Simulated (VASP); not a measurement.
# InAs (F-43m) in VASP: single point with PBE+D3(BJ)

Aim: the single point of InAs with PBE+D3(BJ).

Program: VASP 6.6.1. These are calculated values, not measurements. Logs are shortened: lines on timing, memory, paths and dates and some standing lists are left out, and cuts for length are marked.

## (1) The cell of the first run

Symmetry: F-43m, No. 216, cubic system. The conventional cell has a = 6.111 Å, b = 6.111 Å, c = 6.111 Å, α = 90.00°, β = 90.00°, γ = 90.00°. Within 3.5 Å of In (site symmetry -43m) lie 4 As at 2.65 Å. As (site symmetry -43m) has 4 In at 2.65 Å within 3.5 Å.

## (2) Single point, PBE+D3(BJ)

File INCAR:

```
PREC = Accurate
ENCUT = 500
EDIFF = 1E-6
ISMEAR = 0
SIGMA = 0.1
LREAL = F
LASPH = T
NELM = 120
ALGO = Normal
ISIF = 2
LWAVE = F
LCHARG = F
GGA = PE
IVDW = 12
NBANDS = 16
GGA_COMPAT = F
```

File KPOINTS:

```
regular mesh
0
Gamma
  12 12 12
```

File POSCAR:

```
InAs
1.0
    0.0000000000      3.0555994943      3.0555994943
    3.0555994943      0.0000000000      3.0555994943
    3.0555994943      3.0555994943      0.0000000000
In As
1 1
Direct
    0.0000000000      0.0000000000      0.0000000000
    0.2500000000      0.2500000000      0.2500000000
```

Potentials or basis: VASP PAW PBE potentials, release 64 (In_d, As).

Launch:

```bash
$ cat potpaw_PBE.64/In_d/POTCAR potpaw_PBE.64/As/POTCAR > POTCAR
$ mpirun -np 1 vasp_std > vasp.out
```

OUTCAR:

```text
PREC = Accurate
   ENCUT = 500
   EDIFF = 1E-6
   ISMEAR = 0
   LREAL = F
   LASPH = T
   NELM = 120
   ISIF = 2
   GGA = PE
   IVDW = 12
 IVDW          = 12

 ion  position               nearest neighbor table
   1  0.000  0.000  0.000-   2 2.65   2 2.65   2 2.65   2 2.65
   2  0.250  0.250  0.250-   1 2.65   1 2.65   1 2.65   1 2.65

  LATTYP: Found a face centered cubic cell.
 ALAT       =     6.1111989886

  Lattice vectors:

 A1 = (   0.0000000000,   3.0555994943,   3.0555994943)
 A2 = (   3.0555994943,   0.0000000000,   3.0555994943)
 A3 = (   3.0555994943,   3.0555994943,   0.0000000000)

Analysis of symmetry for initial positions (statically):
=====================================================================
 Subroutine PRICEL returns:
 Original cell was already a primitive cell.

 Routine SETGRP: Setting up the symmetry group for a
 face centered cubic supercell.

 Subroutine GETGRP returns: Found 24 space group operations
 (whereof 24 operations were pure point group operations)
 out of a pool of 48 trial point group operations.

The static configuration has the point symmetry T_d .

Analysis of symmetry for dynamics (positions and initial velocities):
=====================================================================
 Subroutine PRICEL returns:
 Original cell was already a primitive cell.

 Routine SETGRP: Setting up the symmetry group for a
 face centered cubic supercell.

 Subroutine GETGRP returns: Found 24 space group operations
 (whereof 24 operations were pure point group operations)
 out of a pool of 48 trial point group operations.

The dynamic configuration has the point symmetry T_d .

 Subroutine INISYM returns: Found 24 space group operations
 (whereof 24 operations are pure point group operations),
 and found     1 'primitive' translations

----------------------------------------------------------------------------------------

                                     Primitive cell

  volume of cell :      57.0584

  direct lattice vectors                    reciprocal lattice vectors
     0.000000000  3.055599494  3.055599494    -0.163634011  0.163634011  0.163634011
     3.055599494  0.000000000  3.055599494     0.163634011 -0.163634011  0.163634011
     3.055599494  3.055599494  0.000000000     0.163634011  0.163634011 -0.163634011

  length of vectors
     4.321270246  4.321270246  4.321270246     0.283422420  0.283422420  0.283422420

  position of ions in fractional coordinates (direct lattice)
     0.000000000  0.000000000  0.000000000
     0.250000000  0.250000000  0.250000000

  ion indices of the primitive-cell ions
   primitive index   ion index
                 1           1
                 2           2

----------------------------------------------------------------------------------------

 KPOINTS: regular mesh

Automatic generation of k-mesh.
 Grid dimensions read from file:
 generate k-points for:   12   12   12

 Generating k-lattice:

  Cartesian coordinates                     Fractional coordinates (reciprocal lattice)
    -0.013636168  0.013636168  0.013636168     0.083333333  0.000000000  0.000000000
     0.013636168 -0.013636168  0.013636168     0.000000000  0.083333333  0.000000000
     0.013636168  0.013636168 -0.013636168     0.000000000  0.000000000  0.083333333

  Length of vectors
     0.023618535  0.023618535  0.023618535

  Shift w.r.t. Gamma in fractional coordinates (k-lattice)
     0.000000000  0.000000000  0.000000000

 Subroutine IBZKPT returns following result:
 ===========================================

 Found     72 irreducible k-points:

 Following reciprocal coordinates:
            Coordinates               Weight
  0.000000  0.000000  0.000000      1.000000
  0.083333  0.000000  0.000000      8.000000
  0.166667  0.000000  0.000000      8.000000
  0.250000  0.000000  0.000000      8.000000
  0.333333  0.000000  0.000000      8.000000
  0.416667  0.000000  0.000000      8.000000
[... 16 lines left out ...]
  0.500000  0.166667  0.000000     24.000000
 -0.416667  0.166667  0.000000     24.000000
 [... further k-points ...]
   k-points           NKPTS =     72   k-points in BZ     NKDIM =     72   number of bands    NBANDS=     16
   number of dos      NEDOS =    301   number of ions     NIONS =      2
   total plane-waves  NPLWV =  32768
   dimension x,y,z NGX =    32 NGY =   32 NGZ =   32
   dimension x,y,z NGXF=    64 NGYF=   64 NGZF=   64
   ions per type =               1   1
   NGX,Y,Z   is equivalent  to a cutoff of  12.31, 12.31, 12.31 a.u.
   NGXF,Y,Z  is equivalent  to a cutoff of  24.62, 24.62, 24.62 a.u.
 SYSTEM =  unknown system
   PREC   = accura    normal or accurate (medium, high low for compatibility)
   ISTART =      0    job   : 0-new  1-cont  2-samecut
   ICHARG =      2    charge: 1-file 2-atom 10-const
   ISPIN  =      1    spin polarized calculation?
   LNONCOLLINEAR =      F non collinear calculations
   LSORBIT =      F    spin-orbit coupling
   LASPH  =      T    aspherical Exc in radial PAW
   ENCUT  =  500.0 eV  36.75 Ry    6.06 a.u.   7.88  7.88  7.88*2*pi/ulx,y,z
   NELM   =    120;   NELMIN=  2; NELMDL= -5     # of ELM steps
   EDIFF  = 0.1E-05   stopping-criterion for ELM
   LREAL  =      F    real-space projection
   EDIFFG = 0.1E-04   stopping-criterion for IOM
   NSW    =      0    number of steps for IOM
   IBRION =     -1    ionic relax: 0-MD 1-quasi-New 2-CG
   NFREE  =      0    steps in history (QN), initial steepest desc. (CG)
   ISIF   =      2    stress and relaxation
   ISYM   =      2    0-nonsym 1-usesym 2-fastsym
   POTIM  = 0.5000    time-step for ionic-motion
   TEBEG  =    0.0;   TEEND  =   0.0 temperature during run
   PSTRESS=    0.0 pullay stress
   NELECT =      18.0000    total number of electrons
   NUPDOWN=      -1.0000    fix difference up-down
   EMIN   =  10.00;   EMAX   =-10.00  energy-range for DOS
   EFERMI =   0.00;   METHOD = LEGACY
   ISMEAR =     0;   SIGMA  =   0.10  broadening in eV -4-tet -1-fermi 0-gaus
   EFERMI_NEDOS =   21; number of points for ismear=-14 and -15
   IALGO  =     38    algorithm
   IMIX   =      4    mixing-type and parameters
     AMIX     =   0.40;   BMIX     =  1.00
     AMIX_MAG =   1.60;   BMIX_MAG =  1.00
  volume/ion in A,a.u.               =      28.53       192.52
  Fermi-wavevector in a.u.,A,eV,Ry     =   1.114447  2.105999 16.898314  1.241991
  Thomas-Fermi vector in A             =   2.251042
   LORBIT       =      0    0 simple, 1 ext, 2 COOP (PROOUT), +10 PAW based schemes
   GGA     = PE    functional components
   LHFCALC =     F    Hartree Fock is set to
   AEXX    =    0.0000 exact exchange contribution
   IVDW    =    12    specifies the selected vdW correction
   LEPSILON=     F    determine dielectric tensor
   LRPA    =     F    only Hartree local field effects (RPA)
 non-spin polarized calculation
 Gauss-broadening in eV      SIGMA  =   0.10
  energy-cutoff  :      500.00
  volume of cell :       57.06
 maximum number of plane-waves:      1464
   NGX = 15   NGY = 15   NGZ = 15

 number of electron      17.9999996 magnetization

 Free energy of the ion-electron system (eV)
  ---------------------------------------------------
  ext. energy  EPLUGINS =         0.00000000
  ---------------------------------------------------
  free energy    TOTEN  =        -7.70623708 eV

  energy without entropy =       -7.70608211  energy(sigma->0) =       -7.70615959

 E-fermi :   4.2534     XC(G=0):  -8.9552

 val. band max:        4.1913331269   @ k =   0.0000   0.0000   0.0000
 cond. band min:       4.9168894197   @ k =   0.0833   0.0000   0.0000
 fundamental gap:      0.7255562928
 Fermi energy:         4.2534239785

 k-point     1 :       0.0000    0.0000    0.0000
  band No.  band energies     occupation
      1     -10.1377      2.00000
      2     -10.1377      2.00000
      3     -10.1377      2.00000
      4     -10.0245      2.00000
      5     -10.0245      2.00000
      6      -7.4697      2.00000
[... 8 lines left out ...]
     15      13.7914      0.00000
     16      13.7914      0.00000

 k-point     2 :       0.0833    0.0000    0.0000
  band No.  band energies     occupation
      1     -10.1457      2.00000
      2     -10.1353      2.00000
      3     -10.1353      2.00000
      4     -10.0246      2.00000
      5     -10.0246      2.00000
      6      -7.4013      2.00000
[... 8 lines left out ...]
     15      13.2418      0.00000
     16      13.2418      0.00000

 k-point     3 :       0.1667    0.0000    0.0000
  band No.  band energies     occupation
      1     -10.1669      2.00000
      2     -10.1290      2.00000
      3     -10.1290      2.00000
      4     -10.0245      2.00000
      5     -10.0245      2.00000
      6      -7.2036      2.00000
[... 8 lines left out ...]
     15      12.7499      0.00000
     16      12.7499      0.00000

 k-point     4 :       0.2500    0.0000    0.0000
  band No.  band energies     occupation
      1     -10.1945      2.00000
      2     -10.1212      2.00000
      3     -10.1212      2.00000
      4     -10.0234      2.00000
      5     -10.0234      2.00000
      6      -6.9013      2.00000
[... 8 lines left out ...]
     15      12.7095      0.00000
     16      12.7095      0.00000

 k-point     5 :       0.3333    0.0000    0.0000
  band No.  band energies     occupation
      1     -10.2207      2.00000
      2     -10.1146      2.00000
      3     -10.1146      2.00000
      4     -10.0210      2.00000
      5     -10.0210      2.00000
      6      -6.5449      2.00000
[... 8 lines left out ...]
     15      13.2030      0.00000
     16      13.2030      0.00000

 k-point     6 :       0.4167    0.0000    0.0000
  band No.  band energies     occupation
      1     -10.2393      2.00000
      2     -10.1107      2.00000
      3     -10.1107      2.00000
      4     -10.0184      2.00000
      5     -10.0184      2.00000
      6      -6.2295      2.00000
[... 8 lines left out ...]
     15      14.0977      0.00000
     16      14.0977      0.00000

 k-point     7 :       0.5000    0.0000    0.0000
  band No.  band energies     occupation
      1     -10.2459      2.00000
      2     -10.1094      2.00000
      3     -10.1094      2.00000
      4     -10.0173      2.00000
      5     -10.0173      2.00000
      6      -6.0966      2.00000
[... 8 lines left out ...]
     15      14.8273      0.00000
     16      14.8273      0.00000

 k-point     8 :       0.0833    0.0833    0.0000
  band No.  band energies     occupation
      1     -10.1510      2.00000
      2     -10.1330      2.00000
      3     -10.1330      2.00000
      4     -10.0263      2.00000
      5     -10.0232      2.00000
      6      -7.3786      2.00000
[... 8 lines left out ...]
     15      12.5778      0.00000
     16      13.8661      0.00000

 k-point     9 :       0.1667    0.0833    0.0000
  band No.  band energies     occupation
      1     -10.1685      2.00000
      2     -10.1278      2.00000
      3     -10.1267      2.00000
      4     -10.0279      2.00000
      5     -10.0218      2.00000
      6      -7.2240      2.00000
[... 8 lines left out ...]
     15      12.9145      0.00000
     16      13.5266      0.00000
[... 172 lines left out ...]
 k-point    19 :       0.1667    0.1667    0.0000
  band No.  band energies     occupation
      1     -10.1849      2.00000
      2     -10.1201      2.00000
      3     -10.1201      2.00000
      4     -10.0316      2.00000
      5     -10.0194      2.00000
      6      -7.1156      2.00000
[... 8 lines left out ...]
     15      13.4828      0.00000
     16      14.0877      0.00000

 k-point    20 :       0.2500    0.1667    0.0000
  band No.  band energies     occupation
      1     -10.2065      2.00000
      2     -10.1127      2.00000
      3     -10.1115      2.00000
      4     -10.0344      2.00000
      5     -10.0172      2.00000
      6      -6.8906      2.00000
[... 8 lines left out ...]
     15      14.0380      0.00000
     16      14.1646      0.00000

 k-point    21 :       0.3333    0.1667    0.0000
  band No.  band energies     occupation
      1     -10.2279      2.00000
      2     -10.1073      2.00000
      3     -10.1038      2.00000
      4     -10.0349      2.00000
      5     -10.0151      2.00000
      6      -6.5799      2.00000
[... 8 lines left out ...]
     15      14.1695      0.00000
     16      14.2395      0.00000

 k-point    22 :       0.4167    0.1667    0.0000
  band No.  band energies     occupation
      1     -10.2450      2.00000
      2     -10.1043      2.00000
      3     -10.0989      2.00000
      4     -10.0325      2.00000
      5     -10.0141      2.00000
      6      -6.2453      2.00000
[... 8 lines left out ...]
     15      14.2004      0.00000
     16      14.8594      0.00000

 k-point    23 :       0.5000    0.1667    0.0000
  band No.  band energies     occupation
      1     -10.2544      2.00000
      2     -10.1033      2.00000
      3     -10.0973      2.00000
      4     -10.0281      2.00000
      5     -10.0152      2.00000
      6      -5.9950      2.00000
[... 8 lines left out ...]
     15      14.4857      0.00000
     16      14.9343      0.00000

 k-point    24 :      -0.4167    0.1667    0.0000
  band No.  band energies     occupation
      1     -10.2542      2.00000
      2     -10.1037      2.00000
      3     -10.0986      2.00000
      4     -10.0237      2.00000
      5     -10.0189      2.00000
      6      -5.9562      2.00000
[... 8 lines left out ...]
     15      13.7949      0.00000
     16      14.2306      0.00000

 [... further k-points ...]

------------------------ aborting loop because EDIFF is reached ----------------------------------------

 Edisp (eV)   -0.62397

 E8    (eV) :    -0.2891

  FORCE on cell =-STRESS in cart. coord.  units (eV):
  Direction    XX          YY          ZZ          XY          YZ          ZX
  --------------------------------------------------------------------------------------
  -------------------------------------------------------------------------------------
  Total       0.01849     0.01849     0.01849    -0.00000     0.00000    -0.00000
  in kB       0.51926     0.51926     0.51926    -0.00000     0.00000    -0.00000
  external pressure =        0.52 kB  Pullay stress =        0.00 kB

 VOLUME and BASIS-vectors are now :
 -----------------------------------------------------------------------------
  energy-cutoff  :      500.00
  volume of cell :       57.06
      direct lattice vectors                 reciprocal lattice vectors
     0.000000000  3.055599494  3.055599494    -0.163634011  0.163634011  0.163634011
     3.055599494  0.000000000  3.055599494     0.163634011 -0.163634011  0.163634011
     3.055599494  3.055599494  0.000000000     0.163634011  0.163634011 -0.163634011

 POSITION                                       TOTAL-FORCE (eV/Angst)
 -----------------------------------------------------------------------------------
      0.00000      0.00000      0.00000         0.000000      0.000000      0.000000
      1.52780      1.52780      1.52780        -0.000000     -0.000000     -0.000000
 -----------------------------------------------------------------------------------
    total drift:                                0.000000      0.000000      0.000000

  FREE ENERGIE OF THE ION-ELECTRON SYSTEM (eV)
  ---------------------------------------------------
  free  energy   TOTEN  =        -8.3302032083 eV

  energy  without entropy=       -8.3300482469  energy(sigma->0) =       -8.33012573
```

It took 45 s on 1 thread of Intel Xeon (Emerald Rapids), shared host; peak memory 0.22 GiB.

Results:

```yaml
Free_energy: -8.3302 eV
Pressure: 0.1 GPa
Band_gap_on_the_k_mesh: zero (filled and empty bands touch)
Dispersion_energy_per_atom: -0.312 eV
```

Caveat: semilocal functionals underestimate gaps, and a narrow one can read as zero; spin-orbit coupling is left out, which moves the levels of the heavy elements.

The gap in the log of VASP goes by the Fermi energy; the results here count the filled bands.